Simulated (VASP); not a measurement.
A run of VASP 6.6.1 is set up as follows.

The input INCAR:

```
PREC = Accurate
ENCUT = 600
EDIFF = 1E-8
ISMEAR = -1
SIGMA = 0.05
LREAL = False
LASPH = True
NELM = 100
ALGO = Normal
ISIF = 3
LWAVE = False
LCHARG = True
GGA = PS
NBANDS = 16
IBRION = 6
NFREE = 2
POTIM = 0.015
NSW = 1
```

KPOINTS

```
regular mesh
0
Gamma
  8 8 6
```

POSCAR

```
TiB2
1.0
    3.0292000000      0.0000000000      0.0000000000
   -1.5146000000      2.6233641531      0.0000000000
    0.0000000000      0.0000000000      3.2284000000
Ti B
1 2
Direct
    0.0000000000      0.0000000000      0.0000000000
    0.6666666667      0.3333333333      0.5000000000
    0.3333333333      0.6666666667      0.5000000000
```

Potentials or basis: VASP PAW PBE potentials, release 64 (Ti_sv, B).

Run with:

```console
$ cat potpaw_PBE.64/Ti_sv/POTCAR potpaw_PBE.64/B/POTCAR > POTCAR
$ mpirun -np 1 vasp_std > vasp.out
```

(1) Predict the Voigt bulk modulus.

(2) Estimate the highest phonon frequency at Γ.

Answers

(1) 248 GPa.

(2) 903 cm⁻¹.

Note on the elastic constants: the pressures along x, y and z are −3.8, −3.8 and −6.9 GPa, from OUTCAR's first "in kB" line. With IBRION = 6, VASP's tables follow a convention in which the nine constants of the upper-left block (C11, C12, …, C33) lack the cell's pressure, while stability, moduli and sound speeds follow from the slopes of stress against strain, which include it. So each of those nine had the mean of the pressures along its two axes added, and the others, such as C44, are unchanged. For a stress that isn't hydrostatic this is approximate, and the constants may still be off by about 3.2 GPa. That makes C11 657 GPa in place of 661, and the Voigt bulk modulus 248 GPa in place of 253.

Caveat: the cell is under stress, which shifts elastic constants; the PAW data sets were made with another functional, which shifts forces and pressure a little.

Cost: the PBEsol elastic-constant run behind this (3 atoms in its input) took 11 min of wall time on one MPI rank of Intel Xeon Platinum 8259CL (Skylake/Cascade Lake). The host was shared, so the time is rough.
